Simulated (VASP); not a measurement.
Set up this calculation in VASP 6.6.1, as the native input.

```
Task                   : single point
Functional             : PBE
Potentials or basis    : VASP PAW PBE potentials, release 64 (Cr_pv)
Cutoff                 : 520 eV
k mesh                 : 6 × 6 × 6
Occupations            : fermi-dirac, width 0.1 eV
Spin                   : no spin polarisation
Dipole correction      : no
Further INCAR settings : ALGO = Normal; EDIFF = 1e-07; NBANDS = 19
```

The structure of Cr lies in POSCAR:

```
Cr
1.0
    0.0000000000      2.5499081917      2.5499081917
    2.5499081917      0.0000000000      2.5499081917
    2.5499081917      2.5499081917      0.0000000000
Cr
2
Direct
    0.1250000000      0.1250000000      0.1250000000
    0.8750000000      0.8750000000      0.8750000000
```

One way to write it, as run:

INCAR

```
SYSTEM = Cr
PREC = Accurate
ENCUT = 520
EDIFF = 1E-7
ISMEAR = -1
SIGMA = 0.1
LREAL = .FALSE.
LASPH = .TRUE.
NELM = 60
ALGO = Normal
ISIF = 2
LWAVE = .FALSE.
LCHARG = .FALSE.
GGA = PE
NBANDS = 19
```

KPOINTS

```
regular mesh
0
G
  6 6 6
  0 0 0
```

Potentials or basis: VASP PAW PBE potentials, release 64 (Cr_pv).

Run with:

```sh
$ cat potpaw_PBE.64/Cr_pv/POTCAR > POTCAR
$ mpirun -np 1 vasp_std > vasp.out
```

Results of the run:

```json
{
  "Pressure": "0.1 GPa",
  "Band gap on the k mesh": "zero (band 12 reaches 6.47 eV, above the bottom of band 13 at 5.99 eV)"
}
```

Caveat: the run has no spin polarisation.

Wall time 8.2 s on 1 thread of Intel(R) Xeon(R) Platinum 8488C (Sapphire Rapids) (shared host), peak memory 0.15 GiB.
